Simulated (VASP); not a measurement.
# CSO (R3m) in VASP: notebook

CSO is run at these levels: LDA; tasks: single point, relaxation of cell and atoms.

Everything below comes from runs of VASP 6.6.1. Logs are shortened: lines on timing, memory, paths and dates and some standing lists are left out, and cuts for length are marked.

## Step 1: The cell of the first run

The structure is trigonal, space group R3m (No. 160). The conventional cell has a = 5.408 Å, b = 5.408 Å, c = 5.490 Å, α = 90.00°, β = 90.00°, γ = 120.00°. C (site symmetry 3m) has 1 O at 1.16 Å and 1 S at 1.55 Å within 1.6 Å. S (site symmetry 3m) has 1 C at 1.55 Å within 2.1 Å. Within 1.6 Å of O (site symmetry 3m) lie 1 C at 1.16 Å.

## Step 2: Single point, LDA

The input, INCAR:

```
  PREC = Accurate
  ENCUT = 600
  EDIFF = 1E-6
  ISMEAR = 0
  SIGMA = 0.02
  LREAL = False
  LASPH = True
  NELM = 120
  ALGO = Normal
  ISIF = 2
  LWAVE = False
  LCHARG = True
  GGA = CA
  LELF = True
  LVHAR = True
  NBANDS = 15
  GGA_COMPAT = False
```

The input, KPOINTS:

```
Automatic mesh
0
Gamma
  6 6 6
```

The input, POSCAR:

```
CSO
1.0
    2.7041949328      1.5612676724      1.8299430163
   -2.7041949328      1.5612676724      1.8299430163
    0.0000000000     -3.1225353448      1.8299430164
C S O
1 1 1
Direct
    0.8003253926      0.8003253926      0.8003253926
    0.5178638940      0.5178638940      0.5178638940
    1.0120107134      1.0120107134      1.0120107134
```

Potentials or basis: VASP PAW LDA potentials, release 64 (C, S, O).

Command:

```sh
> cat potpaw_LDA.64/C/POTCAR potpaw_LDA.64/S/POTCAR potpaw_LDA.64/O/POTCAR > POTCAR
> mpirun -np 1 vasp_std > vasp.out
```

OUTCAR:

```text
PREC = Accurate
   ENCUT = 600
   EDIFF = 1E-6
   ISMEAR = 0
   LREAL = False
   LASPH = True
   NELM = 120
   ISIF = 2
   GGA = CA

 ion  position               nearest neighbor table
   1  0.800  0.800  0.800-   3 1.16   2 1.55
   2  0.518  0.518  0.518-   1 1.55
   3  0.012  0.012  0.012-   1 1.16

  LATTYP: Found a trigonal (rhomboedric) cell.
 ALAT       =     3.6192427968
 COS(alpha) =    -0.1165303881

  Lattice vectors:

 A1 = (   2.7041949328,   1.5612676724,   1.8299430163)
 A2 = (  -2.7041949328,   1.5612676724,   1.8299430163)
 A3 = (   0.0000000000,  -3.1225353448,   1.8299430164)

Analysis of symmetry for initial positions (statically):
=====================================================================
 Subroutine PRICEL returns:
 Original cell was already a primitive cell.

 Routine SETGRP: Setting up the symmetry group for a
 trigonal (rhombohedral) supercell.

 Subroutine GETGRP returns: Found  6 space group operations
 (whereof  6 operations were pure point group operations)
 out of a pool of 12 trial point group operations.

The static configuration has the point symmetry C_3v.

Analysis of symmetry for dynamics (positions and initial velocities):
=====================================================================
 Subroutine PRICEL returns:
 Original cell was already a primitive cell.

 Routine SETGRP: Setting up the symmetry group for a
 trigonal (rhombohedral) supercell.

 Subroutine GETGRP returns: Found  6 space group operations
 (whereof  6 operations were pure point group operations)
 out of a pool of 12 trial point group operations.

The dynamic configuration has the point symmetry C_3v.

 Subroutine INISYM returns: Found  6 space group operations
 (whereof  6 operations are pure point group operations),
 and found     1 'primitive' translations

----------------------------------------------------------------------------------------

                                     Primitive cell

  volume of cell :      46.3558

  direct lattice vectors                    reciprocal lattice vectors
     2.704194933  1.561267672  1.829943016     0.184897913  0.106750860  0.182155035
    -2.704194933  1.561267672  1.829943016    -0.184897913  0.106750860  0.182155035
     0.000000000 -3.122535345  1.829943016     0.000000000 -0.213501720  0.182155035

  length of vectors
     3.619242797  3.619242797  3.619242797     0.280648251  0.280648251  0.280648251

  position of ions in fractional coordinates (direct lattice)
     0.800325393  0.800325393  0.800325393
     0.517863894  0.517863894  0.517863894
     0.012010713  0.012010713  0.012010713

  ion indices of the primitive-cell ions
   primitive index   ion index
                 1           1
                 2           2
                 3           3

----------------------------------------------------------------------------------------

 KPOINTS: Automatic mesh

Automatic generation of k-mesh.
 Grid dimensions read from file:
 generate k-points for:    6    6    6

 Generating k-lattice:

  Cartesian coordinates                     Fractional coordinates (reciprocal lattice)
     0.030816319  0.017791810  0.030359172     0.166666667  0.000000000 -0.000000000
    -0.030816319  0.017791810  0.030359172     0.000000000  0.166666667 -0.000000000
     0.000000000 -0.035583620  0.030359172     0.000000000  0.000000000  0.166666667

  Length of vectors
     0.046774709  0.046774709  0.046774709

  Shift w.r.t. Gamma in fractional coordinates (k-lattice)
     0.000000000  0.000000000  0.000000000

 Subroutine IBZKPT returns following result:
 ===========================================

 Found     32 irreducible k-points:

 Following reciprocal coordinates:
            Coordinates               Weight
  0.000000  0.000000  0.000000      1.000000
  0.166667 -0.000000  0.000000      6.000000
  0.333333 -0.000000  0.000000      6.000000
  0.500000 -0.000000  0.000000      3.000000
  0.166667  0.166667  0.000000      6.000000
  0.333333  0.166667  0.000000     12.000000
[... 16 lines left out ...]
  0.500000  0.500000  0.166667      6.000000
 -0.333333  0.500000  0.166667     12.000000
 [... further k-points ...]
   k-points           NKPTS =     32   k-points in BZ     NKDIM =     32   number of bands    NBANDS=     15
   number of dos      NEDOS =    301   number of ions     NIONS =      3
   total plane-waves  NPLWV =  27000
   dimension x,y,z NGX =    30 NGY =   30 NGZ =   30
   dimension x,y,z NGXF=    60 NGYF=   60 NGZF=   60
   ions per type =               1   1   1
   NGX,Y,Z   is equivalent  to a cutoff of  13.78, 13.78, 13.78 a.u.
   NGXF,Y,Z  is equivalent  to a cutoff of  27.56, 27.56, 27.56 a.u.
 SYSTEM =  unknown system
   PREC   = accura    normal or accurate (medium, high low for compatibility)
   ISTART =      0    job   : 0-new  1-cont  2-samecut
   ICHARG =      2    charge: 1-file 2-atom 10-const
   ISPIN  =      1    spin polarized calculation?
   LNONCOLLINEAR =      F non collinear calculations
   LSORBIT =      F    spin-orbit coupling
   LASPH  =      T    aspherical Exc in radial PAW
   ENCUT  =  600.0 eV  44.10 Ry    6.64 a.u.   7.23  7.23  7.23*2*pi/ulx,y,z
   NELM   =    120;   NELMIN=  2; NELMDL= -5     # of ELM steps
   EDIFF  = 0.1E-05   stopping-criterion for ELM
   LREAL  =      F    real-space projection
   EDIFFG = 0.1E-04   stopping-criterion for IOM
   NSW    =      0    number of steps for IOM
   IBRION =     -1    ionic relax: 0-MD 1-quasi-New 2-CG
   NFREE  =      0    steps in history (QN), initial steepest desc. (CG)
   ISIF   =      2    stress and relaxation
   ISYM   =      2    0-nonsym 1-usesym 2-fastsym
   POTIM  = 0.5000    time-step for ionic-motion
   TEBEG  =    0.0;   TEEND  =   0.0 temperature during run
   PSTRESS=    0.0 pullay stress
   NELECT =      16.0000    total number of electrons
   NUPDOWN=      -1.0000    fix difference up-down
   EMIN   =  10.00;   EMAX   =-10.00  energy-range for DOS
   EFERMI =   0.00;   METHOD = LEGACY
   ISMEAR =     0;   SIGMA  =   0.02  broadening in eV -4-tet -1-fermi 0-gaus
   EFERMI_NEDOS =   21; number of points for ismear=-14 and -15
   IALGO  =     38    algorithm
   IMIX   =      4    mixing-type and parameters
     AMIX     =   0.40;   BMIX     =  1.00
     AMIX_MAG =   1.60;   BMIX_MAG =  1.00
  volume/ion in A,a.u.               =      15.45       104.27
  Fermi-wavevector in a.u.,A,eV,Ry     =   1.148365  2.170096 17.942589  1.318743
  Thomas-Fermi vector in A             =   2.285041
   LORBIT       =      0    0 simple, 1 ext, 2 COOP (PROOUT), +10 PAW based schemes
   GGA     = CA    functional components
   LHFCALC =     F    Hartree Fock is set to
   AEXX    =    0.0000 exact exchange contribution
   IVDW    =     0    specifies the selected vdW correction
   LEPSILON=     F    determine dielectric tensor
   LRPA    =     F    only Hartree local field effects (RPA)
 non-spin polarized calculation
 Gauss-broadening in eV      SIGMA  =   0.02
  energy-cutoff  :      600.00
  volume of cell :       46.36
 maximum number of plane-waves:      1570
 NGX is ok and might be reduce to    30
   NGX = 15   NGY = 15   NGZ = 15

 number of electron      15.9999995 magnetization

 Free energy of the ion-electron system (eV)
  ---------------------------------------------------
  ext. energy  EPLUGINS =         0.00000000
  ---------------------------------------------------
  free energy    TOTEN  =       -21.47859306 eV

  energy without entropy =      -21.47859306  energy(sigma->0) =      -21.47859306

 E-fermi :   0.7769     XC(G=0):  -9.5264

 val. band max:        0.6909675876   @ k =   0.5000  -0.0000   0.0000
 cond. band min:       4.5539006779   @ k =   0.0000   0.0000   0.0000
 fundamental gap:      3.8629330903
 Fermi energy:         0.7768990172

 k-point     1 :       0.0000    0.0000    0.0000
  band No.  band energies     occupation
      1     -21.1204      2.00000
      2     -13.2549      2.00000
      3      -6.5955      2.00000
      4      -3.8183      2.00000
      5      -3.8183      2.00000
      6      -3.1931      2.00000
      7       0.2010      2.00000
      8       0.2010      2.00000
      9       4.5539      0.00000
     10       4.5539      0.00000
     11       6.7235      0.00000
     12       9.9701      0.00000
     13      13.2927      0.00000
     14      13.2927      0.00000
     15      15.1164      0.00000

 k-point     2 :       0.1667   -0.0000    0.0000
  band No.  band energies     occupation
      1     -21.1042      2.00000
      2     -13.2405      2.00000
      3      -6.4781      2.00000
      4      -4.0981      2.00000
      5      -3.8227      2.00000
      6      -3.3653      2.00000
      7      -0.0590      2.00000
      8       0.3168      2.00000
      9       4.5959      0.00000
     10       4.9491      0.00000
     11       7.4468      0.00000
     12       9.8960      0.00000
     13      12.5106      0.00000
     14      13.3557      0.00000
     15      14.6407      0.00000

 k-point     3 :       0.3333   -0.0000    0.0000
  band No.  band energies     occupation
      1     -21.0713      2.00000
      2     -13.2119      2.00000
      3      -6.1551      2.00000
      4      -4.7022      2.00000
      5      -3.8301      2.00000
      6      -3.6944      2.00000
      7      -0.4985      2.00000
      8       0.5611      2.00000
      9       4.6766      0.00000
     10       5.7796      0.00000
     11       8.7998      0.00000
     12       9.8984      0.00000
     13      11.3680      0.00000
     14      13.0950      0.00000
     15      13.9175      0.00000
[... 343 lines left out ...]
 k-point    23 :       0.5000    0.5000    0.1667
  band No.  band energies     occupation
      1     -20.9993      2.00000
      2     -12.8877      2.00000
      3      -6.5382      2.00000
      4      -5.3315      2.00000
      5      -4.2818      2.00000
      6      -3.7941      2.00000
      7      -0.1051      2.00000
      8      -0.0293      2.00000
      9       5.1961      0.00000
     10       6.0171      0.00000
     11       7.6487      0.00000
     12       9.7253      0.00000
     13      12.6937      0.00000
     14      14.0150      0.00000
     15      14.4667      0.00000

 k-point    24 :      -0.3333    0.5000    0.1667
  band No.  band energies     occupation
      1     -21.0108      2.00000
      2     -12.9746      2.00000
      3      -6.1469      2.00000
      4      -5.1037      2.00000
      5      -4.4692      2.00000
      6      -4.0225      2.00000
      7      -0.4072      2.00000
      8       0.1169      2.00000
      9       5.4458      0.00000
     10       6.3507      0.00000
     11       8.1140      0.00000
     12       9.7464      0.00000
     13      12.0760      0.00000
     14      12.6870      0.00000
     15      14.1876      0.00000

 [... further k-points ...]
[... 5 lines left out ...]
  --------------------------------------------------------------------------------------
  -------------------------------------------------------------------------------------
  Total        0.7094050      0.7094050      1.0870764      0.0000000     -0.0000000      0.0000000
  in kB       24.5188802     24.5188802     37.5721855      0.0000000     -0.0000000      0.0000000
  external PRESSURE =      28.8699820 kB  Pullay stress =       0.0000000 kB

 VOLUME and BASIS-vectors are now :
 -----------------------------------------------------------------------------
  energy-cutoff  :      600.00
  volume of cell :       46.36
      direct lattice vectors                 reciprocal lattice vectors
     2.704194933  1.561267672  1.829943016     0.184897913  0.106750860  0.182155035
    -2.704194933  1.561267672  1.829943016    -0.184897913  0.106750860  0.182155035
     0.000000000 -3.122535345  1.829943016     0.000000000 -0.213501720  0.182155035

 POSITION                                       TOTAL-FORCE (eV/Angst)
 -----------------------------------------------------------------------------------
      0.00000      0.00000      4.39365         0.000000      0.000000     -1.139877
      0.00000      0.00000      2.84298         0.000000      0.000000      0.333618
      0.00000      0.00000      0.06594         0.000000     -0.000000      0.806259
 -----------------------------------------------------------------------------------
    total drift:                                0.000000      0.000000     -0.000061

  FREE ENERGIE OF THE ION-ELECTRON SYSTEM (eV)
  ---------------------------------------------------
  free  energy   TOTEN  =       -21.4785930615 eV

  energy  without entropy=      -21.4785930615  energy(sigma->0) =      -21.47859306
```

Wall time 22 s (1 thread of Intel Xeon 8481C, shared host); peak memory 0.16 GiB.

Results:

- Free energy: -21.4786 eV
- Pressure: 2.9 GPa
- Largest force: 1.140 eV/Å
- Band gap on the k mesh: 3.86 eV (least direct gap 4.02 eV)

Forces in eV/Å, atoms in the order of the input:
```
C    0.000  0.000 -1.140
S    0.000  0.000  0.334
O    0.000  0.000  0.806
```

Levels at points of the mesh, in eV from the valence-band top:
```
           k point  band 5  band 6  band 7  band 8  band 9  band 10  band 11  band 12
(0.00, 0.00, 0.00)   -4.51   -3.88   -0.49   -0.49    3.86     3.86     6.03     9.28
(0.50, 0.00, 0.00)   -4.54   -4.52   -1.38    0.00    4.02     5.50     8.71     9.49
(0.50, 0.50, 0.00)   -4.73   -4.32   -0.43   -0.42    3.99     5.13     6.73     8.91
(0.50, 0.50, 0.50)   -5.56   -5.26   -1.65   -1.65    5.92     5.92     6.91    10.47
```

Caveat: forces of over 1 eV/Å act on the atoms, so gaps and moduli don't describe the material at rest. A k mesh can miss the band edges.

## Step 3: Relaxation of cell and atoms, LDA, target pressure 2.7 GPa, at which the enthalpy is minimised

The input, INCAR:

```
SYSTEM = CSO
PREC = Accurate
ENCUT = 600
EDIFF = 1E-7
ISMEAR = 0
SIGMA = 0.01
LREAL = .False.
LASPH = .True.
NELM = 120
ALGO = Normal
ISIF = 3
LWAVE = .False.
LCHARG = .False.
GGA = CA
IBRION = 2
NSW = 80
EDIFFG = -0.002
PSTRESS = 27.0
GGA_COMPAT = .False.
NELMIN = 4
```

The input, KPOINTS:

```
regular mesh
0
Gamma
  6 6 6
  0 0 0
```

The input, POSCAR:

```
CSO
1.0
    2.7060086889      1.5623148450      1.8308501045
   -2.7060086889      1.5623148450      1.8308501045
    0.0000000000     -3.1246296899      1.8308501045
C S O
1 1 1
Direct
    0.8003229863      0.8003229863      0.8003229863
    0.5180135106      0.5180135106      0.5180135106
    1.0118635031      1.0118635031      1.0118635031
```

Potentials or basis: VASP PAW LDA potentials, release 64 (C, S, O).

Command:

```sh
> cat potpaw_LDA.64/C/POTCAR potpaw_LDA.64/S/POTCAR potpaw_LDA.64/O/POTCAR > POTCAR
> mpirun -np 1 vasp_std > vasp.out
```

Run time: 4.9 min. Hardware: 1 thread of Intel Xeon 8481C, shared host; peak memory 0.16 GiB.

Results (log left out):

| Quantity | Value |
| --- | --- |
| Free energy | -21.4747 eV |
| Relaxed volume | 15.26 Å³/atom |
| Relaxed cell | a = 3.604 Å, b = 3.604 Å, c = 3.604 Å, α = 96.66°, β = 96.66°, γ = 96.66° |
| Space group after relaxing (to 0.1 Å) | R3m (No. 160) |
| Energy change on relaxing (the run minimises the enthalpy) | +1.7 meV/atom |
| Ionic steps | 30 |
| Pressure after relaxing | 2.7 GPa |
| Band gap on the k mesh | 3.85 eV (least direct gap 4.02 eV) |

The path:
| step | energy change (eV) | largest force (eV/Å) | pressure (GPa) | volume (Å³) |
| --- | --- | --- | --- | --- |
| 1 | 0.0000 | 1.1542 | 2.89 | 46.44 |
| 2 | 0.3691 | 8.4542 | -2.59 | 46.57 |
| 3 | -0.0051 | 0.1133 | 1.99 | 46.45 |
| 4 | -0.0051 | 0.1055 | 2.03 | 46.45 |
| 5 | 0.0051 | 0.6882 | 4.19 | 46.10 |
| 6 | -0.0042 | 0.0496 | 2.47 | 46.38 |
| 7 | -0.0022 | 0.0610 | 2.55 | 46.24 |
| 8 | 0.0026 | 0.1524 | 2.74 | 45.94 |
| 9 | 0.0031 | 0.1060 | 2.70 | 45.91 |
| 10 | 0.0044 | 0.0148 | 2.62 | 45.83 |
| 11 | 0.0045 | 0.0113 | 2.64 | 45.82 |
| 12 | 0.0049 | 0.0135 | 2.70 | 45.80 |
| 13 | 0.0048 | 0.0120 | 2.70 | 45.80 |
| 14 | 0.0048 | 0.0113 | 2.69 | 45.80 |
| 15 | 0.0048 | 0.0115 | 2.69 | 45.80 |
| 16 | 0.0048 | 0.0063 | 2.70 | 45.80 |
| 17 | 0.0049 | 0.0066 | 2.70 | 45.80 |
| 18 | 0.0049 | 0.0053 | 2.70 | 45.80 |
| 19 | 0.0049 | 0.0040 | 2.69 | 45.80 |
| 20 | 0.0049 | 0.0012 | 2.69 | 45.80 |
| 21 | 0.0050 | 0.0071 | 2.68 | 45.79 |
| 22 | 0.0050 | 0.0067 | 2.69 | 45.79 |
| 23 | 0.0051 | 0.0052 | 2.70 | 45.79 |
| 24 | 0.0052 | 0.0054 | 2.71 | 45.78 |
| 25 | 0.0052 | 0.0050 | 2.71 | 45.78 |
| 26 | 0.0051 | 0.0039 | 2.70 | 45.79 |
| 27 | 0.0051 | 0.0046 | 2.71 | 45.78 |
| 28 | 0.0052 | 0.0035 | 2.71 | 45.78 |
| 29 | 0.0052 | 0.0031 | 2.70 | 45.78 |
| 30 | 0.0052 | 0.0011 | 2.70 | 45.78 |

Final structure:
```cif
data_structure
_symmetry_space_group_name_H-M 'P 1'
_symmetry_Int_Tables_number 1
_cell_length_a 3.6040
_cell_length_b 3.6040
_cell_length_c 3.6040
_cell_angle_alpha 96.657
_cell_angle_beta 96.657
_cell_angle_gamma 96.657
_cell_volume 45.78
loop_
_atom_site_label
_atom_site_type_symbol
_atom_site_fract_x
_atom_site_fract_y
_atom_site_fract_z
_atom_site_occupancy
C1 C 0.79932 0.79932 0.79932 1
S1 S 0.51751 0.51751 0.51751 1
O1 O 0.01337 0.01337 0.01337 1
```

Levels at points of the mesh, in eV from the valence-band top:
| k point | band 4 | band 5 | band 6 | band 7 | band 8 | band 9 | band 10 | band 11 | band 12 |
| --- | --- | --- | --- | --- | --- | --- | --- | --- | --- |
| (0.00, 0.00, 0.00) | -4.36 | -4.36 | -3.81 | -0.51 | -0.51 | 3.85 | 3.85 | 6.12 | 9.38 |
| (0.50, 0.00, 0.00) | -5.76 | -4.45 | -4.38 | -1.39 | 0.00 | 4.02 | 5.52 | 8.86 | 9.58 |
| (0.50, 0.50, 0.00) | -6.09 | -4.60 | -4.24 | -0.43 | -0.36 | 3.99 | 5.13 | 6.80 | 8.96 |
| (0.50, 0.50, 0.50) | -5.47 | -5.47 | -5.25 | -1.66 | -1.66 | 5.95 | 5.95 | 7.03 | 10.59 |

Caveat: the cell is relaxed towards a set pressure, so the run minimises the enthalpy, not the energy.
